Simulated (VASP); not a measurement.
Here is a VASP 6.6.1 calculation.

Contents of INCAR:

```
PREC = Accurate
ENCUT = 500
EDIFF = 1E-6
ISMEAR = 1
SIGMA = 0.1
LREAL = F
LASPH = T
NELM = 200
ALGO = Normal
ISIF = 2
LWAVE = F
LCHARG = F
MAGMOM = 0 0 4 0 0 0
LORBIT = 11
LSORBIT = T
GGA_COMPAT = F
LORBMOM = T
LMAXMIX = 4
GGA = CA
NBANDS = 31
```

KPOINTS

```
Automatic mesh
0
Gamma
  4 4 4
```

File POSCAR:

```
MnS
1.0
    0.0000000000      2.8000000000      2.8000000000
    2.8000000000      0.0000000000      2.8000000000
    2.8000000000      2.8000000000      0.0000000000
Mn S
1 1
Direct
    0.0000000000      0.0000000000      0.0000000000
    0.2500000000      0.2500000000      0.2500000000
```

Potentials or basis: VASP PAW LDA potentials, release 64 (Mn_pv, S).

Launch:

```sh
$ cat potpaw_LDA.64/Mn_pv/POTCAR potpaw_LDA.64/S/POTCAR > POTCAR
$ mpirun -np 1 vasp_ncl > vasp.out
```

Predict the net moment.

4.73 μB per cell.

Predict the pressure.

-6.2 GPa.

Moments on the atoms (μB; x, y, z):
```
Mn  0.00 0.00 4.16
S   0.00 0.00 0.09
```

Caveat: the k points lie up to 0.49 Å⁻¹ apart; a cell with one magnetic atom can't hold antiferromagnetic order, which such compounds often take.

Cost: the LDA single point with spin-orbit coupling behind this (2 atoms in its input) took 92 s of wall time on one MPI rank of Intel Xeon 8481C. The host was shared with other jobs, which can slow a run.
